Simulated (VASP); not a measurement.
## Mg2CdS3: single point with PBE

Mg2CdS3:

```
Mg Cd S
1.0
     3.77826    0.00000    0.00000
    -1.88913    3.27207    0.00000
     0.00000    0.00000    9.21725
Mg Cd S
2 1 3
Direct
  0.33333 0.66667 0.66181
  0.66667 0.33333 0.33819
  0.00000 0.00000 0.00000
  0.66667 0.33333 0.82156
  0.33333 0.66667 0.17844
  0.00000 0.00000 0.50000
```

```
Program             : VASP 6.6.1
Task                : single point
Functional          : PBE
Potentials or basis : VASP PAW PBE potentials, release 64 (Mg, Cd, S)
Cutoff              : 600 eV
k mesh              : 6 × 6 × 2
Occupations         : gaussian, width 0.1 eV
Spin                : no spin polarisation
```

```json
{"Pressure": "-0.5 GPa", "Largest force": "0.012 eV/Å", "Band gap on the k mesh": "1.69 eV (least direct gap 2.29 eV)"}
```

Forces in eV/Å, atoms in the order of the input:
```
Mg   0.000  0.000  0.008
Mg   0.000  0.000 -0.008
Cd   0.000  0.000  0.000
S    0.000  0.000 -0.012
S    0.000  0.000  0.012
S    0.000  0.000  0.000
```

Stress tensor (GPa, compression positive):
```
-0.63  0.00  0.00
 0.00 -0.63  0.00
 0.00  0.00 -0.15
```

Levels at points of the mesh, in eV from the valence-band top:
```tsv
k point	band 15	band 16	band 17	band 18	band 19	band 20
(0.00, 0.00, 0.00)	-0.22	-0.10	-0.10	2.42	4.31	4.40
(0.50, 0.00, 0.00)	-1.13	-1.00	-0.60	1.69	4.39	4.66
(0.00, 0.00, 0.50)	-0.44	0.00	0.00	3.51	4.07	4.22
(0.50, 0.00, 0.50)	-1.52	-0.33	-0.27	2.42	3.33	4.12
```

Wall time 72 s on 1 thread of Intel(R) Xeon(R) Processor (Emerald Rapids), with other jobs on the host, peak memory 0.27 GiB.

A k mesh can miss the band edges.
